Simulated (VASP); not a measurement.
# CaO (P1) in VASP: a series of runs

The runs below take CaO through single point, with PBEsol, PBE.

Program: VASP 6.6.1. These are calculated values, not measurements. Logs are shortened: lines on timing, memory, paths and dates and some standing lists are left out, and cuts for length are marked.

### Step 1. The cell of the first run

The typed cell holds 16 atoms: a = 6.790 Å, b = 6.790 Å, c = 6.790 Å, α = 60.00°, β = 60.00°, γ = 60.00°.

### Step 2. Single point, PBEsol

INCAR

```
SYSTEM = CaO
ALGO = Normal
EDIFF = 1E-7
ENCUT = 520
GGA = PS
ISIF = 2
ISMEAR = -1
LASPH = .TRUE.
LCHARG = .FALSE.
LREAL = Auto
LWAVE = .FALSE.
NBANDS = 78
NELM = 80
PREC = Accurate
SIGMA = 0.026
```

KPOINTS

```
k-points
0
G
  2 2 2
  0 0 0
```

POSCAR

```
CaO
1.0
    0.0000000000      4.8014030000      4.8014030000
    4.8014030000      0.0000000000      4.8014030000
    4.8014030000      4.8014030000      0.0000000000
Ca O
8 8
Direct
    0.0034596138     -0.0054550722      0.0103386448
   -0.0094464056      0.0062263051      0.5002379513
    0.0041241071      0.5224192804     -0.0054033165
   -0.0013701204      0.4778258563      0.5029426815
    0.5044850432      0.0061819431     -0.0045013926
    0.5081564701      0.0000006248      0.4944942135
    0.5107934077      0.4920974140     -0.0033904673
    0.4854257183      0.5186849552      0.4912581802
    0.2590036704      0.2464656685      0.2426442854
    0.2535773398      0.2535063189      0.7498054215
    0.2478888983      0.7632178553      0.2466759195
    0.2669153162      0.7579332541      0.7373140726
    0.7669383303      0.2576919705      0.2429023350
    0.7586857425      0.2566724768      0.7381925658
    0.7645916204      0.7377530068      0.2568718977
    0.7365018100      0.7475985665      0.7560104828
```

Potentials or basis: VASP PAW PBE potentials, release 64 (Ca_sv, O).

On the command line:

```bash
$ cat potpaw_PBE.64/Ca_sv/POTCAR potpaw_PBE.64/O/POTCAR > POTCAR
$ mpirun -np 1 vasp_std > vasp.out
```

OUTCAR:

```text
SYSTEM = CaO
   EDIFF = 1E-7
   ENCUT = 520
   GGA = PS
   ISIF = 2
   ISMEAR = -1
   LASPH = .TRUE.
   LREAL = Auto
   NELM = 80
   PREC = Accurate

 ion  position               nearest neighbor table
   1  0.003  0.995  0.010-  11 2.31  15 2.38  13 2.38  10 2.44  12 2.45  14 2.48
   2  0.991  0.006  0.500-  13 2.31  14 2.35  11 2.39   9 2.44  16 2.46  12 2.47
   3  0.004  0.522  0.995-  15 2.30  12 2.39  13 2.41   9 2.42  16 2.44  10 2.47
   4  0.999  0.478  0.503-  14 2.22  15 2.31   9 2.36  10 2.42  16 2.51  11 2.57
   5  0.504  0.006  0.995-   9 2.34  10 2.38  16 2.40  11 2.40  14 2.42  15 2.50
   6  0.508  0.000  0.494-  12 2.32  16 2.36  15 2.40   9 2.41  10 2.44  13 2.48
[... 8 lines left out ...]
  15  0.765  0.738  0.257-   3 2.30   4 2.31   1 2.38   6 2.40   8 2.40   5 2.50
  16  0.737  0.748  0.756-   7 2.31   6 2.36   5 2.40   3 2.44   2 2.46   4 2.51

  LATTYP: Found a face centered cubic cell.
 ALAT       =     9.6028060000

  Lattice vectors:

 A1 = (   0.0000000000,   4.8014030000,   4.8014030000)
 A2 = (   4.8014030000,   0.0000000000,   4.8014030000)
 A3 = (   4.8014030000,   4.8014030000,   0.0000000000)

Analysis of symmetry for initial positions (statically):
=====================================================================
 Subroutine PRICEL returns:
 Original cell was already a primitive cell.

 Routine SETGRP: Setting up the symmetry group for a
 face centered cubic supercell.

 Subroutine GETGRP returns: Found  1 space group operations
 (whereof  1 operations were pure point group operations)
 out of a pool of 48 trial point group operations.

The static configuration has the point symmetry C_1 .

Analysis of symmetry for dynamics (positions and initial velocities):
=====================================================================
 Subroutine PRICEL returns:
 Original cell was already a primitive cell.

 Routine SETGRP: Setting up the symmetry group for a
 face centered cubic supercell.

 Subroutine GETGRP returns: Found  1 space group operations
 (whereof  1 operations were pure point group operations)
 out of a pool of 48 trial point group operations.

The dynamic configuration has the point symmetry C_1 .

 Subroutine INISYM returns: Found  1 space group operations
 (whereof  1 operations are pure point group operations),
 and found     1 'primitive' translations

----------------------------------------------------------------------------------------
[... 109 lines left out ...]
   NFREE  =      0    steps in history (QN), initial steepest desc. (CG)
   ISIF   =      2    stress and relaxation
   ISYM   =      2    0-nonsym 1-usesym 2-fastsym
   POTIM  = 0.5000    time-step for ionic-motion
   TEBEG  =    0.0;   TEEND  =   0.0 temperature during run
   PSTRESS=    0.0 pullay stress
   NELECT =     128.0000    total number of electrons
   NUPDOWN=      -1.0000    fix difference up-down
   EMIN   =  10.00;   EMAX   =-10.00  energy-range for DOS
   EFERMI =   0.00;   METHOD = LEGACY
   ISMEAR =    -1;   SIGMA  =   0.03  broadening in eV -4-tet -1-fermi 0-gaus
   EFERMI_NEDOS =   21; number of points for ismear=-14 and -15
   IALGO  =     38    algorithm
   IMIX   =      4    mixing-type and parameters
     AMIX     =   0.40;   BMIX     =  1.00
     AMIX_MAG =   1.60;   BMIX_MAG =  1.00
  volume/ion in A,a.u.               =      13.84        93.37
  Fermi-wavevector in a.u.,A,eV,Ry     =   1.363850  2.577303 25.308024  1.860087
  Thomas-Fermi vector in A             =   2.490217
   LORBIT       =      0    0 simple, 1 ext, 2 COOP (PROOUT), +10 PAW based schemes
   GGA     = PS    functional components
   LHFCALC =     F    Hartree Fock is set to
   AEXX    =    0.0000 exact exchange contribution
   IVDW    =     0    specifies the selected vdW correction
   LEPSILON=     F    determine dielectric tensor
   LRPA    =     F    only Hartree local field effects (RPA)
 non-spin polarized calculation
  energy-cutoff  :      520.00
  volume of cell :      221.38
 maximum number of plane-waves:      5996
 NGX is ok and might be reduce to    54

 number of electron     128.0000000 magnetization

 Free energy of the ion-electron system (eV)
  ---------------------------------------------------
  ext. energy  EPLUGINS =         0.00000000
  ---------------------------------------------------
  free energy    TOTEN  =      -106.82168571 eV

  energy without entropy =     -106.82168571  energy(sigma->0) =     -106.82168571

 E-fermi :   2.8407     XC(G=0): -10.7458

 val. band max:        2.2328293198   @ k =   0.0000   0.0000   0.0000
 cond. band min:       5.7635441332   @ k =   0.0000   0.0000   0.0000
 fundamental gap:      3.5307148134
 Fermi energy:         2.8407143299

 k-point     1 :       0.0000    0.0000    0.0000
  band No.  band energies     occupation
      1     -35.1829      2.00000
      2     -35.0947      2.00000
      3     -35.0833      2.00000
      4     -35.0742      2.00000
      5     -35.0583      2.00000
      6     -35.0265      2.00000
[... 621 lines left out ...]
     75       8.8494      0.00000
     76       8.9511      0.00000
 [bands above 76 left out]

------------------------ aborting loop because EDIFF is reached ----------------------------------------

  FORCE on cell =-STRESS in cart. coord.  units (eV):
  Direction    XX          YY          ZZ          XY          YZ          ZX
  --------------------------------------------------------------------------------------
  -------------------------------------------------------------------------------------
  Total       -1.5459309     -1.6967110     -1.3240772      0.1290339     -0.0389040     -0.0215184
  in kB      -11.1883539    -12.2795936     -9.5827339      0.9338557     -0.2815600     -0.1557348
  external PRESSURE =     -11.0168938 kB  Pullay stress =       0.0000000 kB

 VOLUME and BASIS-vectors are now :
 -----------------------------------------------------------------------------
  energy-cutoff  :      520.00
  volume of cell :      221.38
      direct lattice vectors                 reciprocal lattice vectors
     0.000000000  4.801403000  4.801403000    -0.104136229  0.104136229  0.104136229
     4.801403000  0.000000000  4.801403000     0.104136229 -0.104136229  0.104136229
     4.801403000  4.801403000  0.000000000     0.104136229  0.104136229 -0.104136229

 POSITION                                       TOTAL-FORCE (eV/Angst)
 -----------------------------------------------------------------------------------
      4.82485      0.06625      4.79182        -0.027931      0.036696      0.731349
      2.43174      7.15789      4.78594        -0.368790      0.055422      0.251813
      7.28381      4.79526      2.52815        -0.870408      0.014404     -0.767948
      4.70906      7.20965      7.08906         0.594741      0.295154      0.873898
      4.80947      7.20203      2.45192        -0.054792     -0.443522     -0.369348
      2.37427      4.81413      2.43987         0.307762      0.178186     -0.212887
[... 8 lines left out ...]
      4.77560      4.90446      7.21336         0.188441     -0.663533      0.296457
      7.21943      7.16615      7.12576         0.007480      0.341936      0.717472
 -----------------------------------------------------------------------------------
    total drift:                                0.001798      0.001584     -0.005910

  FREE ENERGIE OF THE ION-ELECTRON SYSTEM (eV)
  ---------------------------------------------------
  free  energy   TOTEN  =      -106.8216857115 eV

  energy  without entropy=     -106.8216857114  energy(sigma->0) =     -106.82168571
```

stdout:

```text
POSCAR found type information on POSCAR CaO
 POSCAR found :  2 types and      16 ions
 scaLAPACK will be used
 -----------------------------------------------------------------------------
|                                                                             |
|                                                                             |
|     You enforced a specific xc type in the INCAR file but a different       |
|     I HOPE YOU KNOW WHAT YOU ARE DOING!                                     |
|                                                                             |
 -----------------------------------------------------------------------------

 LDA part: xc-table for (Slater+PW92), standard interpolation
 POSCAR, INCAR and KPOINTS ok, starting setup
 FFT: planning ... GRIDC
 FFT: planning ... GRID_SOFT
 FFT: planning ... GRID
 WAVECAR not read
 entering main loop
```

Run time: 13 min. Hardware: 1 thread of AMD EPYC 7R43 (Zen 3), shared host; peak memory 0.38 GiB.

What came out:

- Free energy: -106.8217 eV
- Pressure: -1.1 GPa
- Largest force: 1.161 eV/Å
- Band gap on the k mesh: 3.53 eV

Forces on the atoms (eV/Å):
```
Ca  -0.028  0.037  0.731
Ca  -0.369  0.055  0.252
Ca  -0.870  0.014 -0.768
Ca   0.595  0.295  0.874
Ca  -0.055 -0.444 -0.369
Ca   0.308  0.178 -0.213
Ca   0.347 -0.148  0.354
Ca  -0.332  0.474 -0.055
O    0.208  0.089  0.141
O   -0.114 -0.096  0.125
O   -0.234  0.181 -0.199
O    0.257 -0.198 -0.584
O    0.011 -0.364 -0.498
O    0.081  0.247 -0.806
O    0.188 -0.664  0.296
O    0.007  0.342  0.717
```

Caveat: the k points lie up to 0.57 Å⁻¹ apart; the atoms stand as in a frame of molecular dynamics; the PAW data sets were made with another functional, which shifts forces and pressure a little. A hybrid or GW would open this gap; PBEsol tends to underestimate it.

(Part 1 of 2 ends here.)
